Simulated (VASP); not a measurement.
Here is a VASP 6.6.1 calculation.

INCAR

```
PREC = Accurate
ENCUT = 600
EDIFF = 1E-6
ISMEAR = 0
SIGMA = 0.1
LREAL = F
LASPH = T
NELM = 200
ALGO = Normal
ISIF = 2
LWAVE = F
LCHARG = T
ISPIN = 2
MAGMOM = 0.84
LORBIT = 11
LMAXMIX = 4
GGA = PE
LELF = T
LVHAR = T
NBANDS = 15
GGA_COMPAT = F
```

Contents of KPOINTS:

```
Automatic mesh
0
Gamma
  20 20 20
```

The input POSCAR:

```
Ni
1.0
    0.0000000000      1.7594317403      1.7594317403
    1.7594317403      0.0000000000      1.7594317403
    1.7594317403      1.7594317403      0.0000000000
Ni
1
Direct
    0.0000000000      0.0000000000      0.0000000000
```

Potentials or basis: VASP PAW PBE potentials, release 64 (Ni).

The run is started by

```console
$ cat potpaw_PBE.64/Ni/POTCAR > POTCAR
$ mpirun -np 1 vasp_std > vasp.out
```

Task: Estimate the site moments.

Result: Ni +0.64 μB.

Task: What does it give for the net moment?

Result: 0.63 μB per cell.

Task: What does it give for the pressure?

Result: -0.2 GPa.

Timing: the PBE single point behind this took 2.1 min of wall time on one MPI rank of Intel Xeon 8481C. The host was shared, so the time is rough.
